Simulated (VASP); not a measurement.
Set up this calculation in VASP 6.6.1, as the native input.

| Item | Value |
| --- | --- |
| Task | single point |
| Functional | PBE |
| Potentials or basis | VASP PAW PBE potentials, release 64 (Co, Al) |
| Cutoff | 600 eV |
| k mesh | 8 × 8 × 8 |
| Occupations | fermi-dirac, width 0.1 eV |
| Spin | no spin polarisation |
| Dipole correction | no |
| Further INCAR settings | ALGO = Normal; EDIFF = 1e-06; NBANDS = 13 |

The structure of AlCo (CsCl type) lies in POSCAR:

```
AlCo
1.0
    2.8500000000      0.0000000000      0.0000000000
    0.0000000000      2.8500000000      0.0000000000
    0.0000000000      0.0000000000      2.8500000000
Co Al
1 1
Direct
    0.0000000000      0.0000000000      0.0000000000
    0.5000000000      0.5000000000      0.5000000000
```

One way to write it, as run:

INCAR

```
PREC = Accurate
ENCUT = 600
EDIFF = 1E-6
ISMEAR = -1
SIGMA = 0.1
LREAL = F
LASPH = T
NELM = 120
ALGO = Normal
ISIF = 2
LWAVE = F
LCHARG = F
GGA = PE
NBANDS = 13
GGA_COMPAT = F
```

KPOINTS

```
regular mesh
0
Gamma
  8 8 8
```

Potentials or basis: VASP PAW PBE potentials, release 64 (Co, Al).

Launch:

```bash
$ cat potpaw_PBE.64/Co/POTCAR potpaw_PBE.64/Al/POTCAR > POTCAR
$ mpirun -np 1 vasp_std > vasp.out
```

Results of the run:

```json
{"Pressure": "0.5 GPa", "Band gap on the k mesh": "zero (bands 6 and 7 overlap by 2.62 eV)"}
```

Caveat: the run has no spin polarisation.

Wall time 22 s on 1 thread of Intel Xeon 8259CL (shared host), peak memory 0.14 GiB.
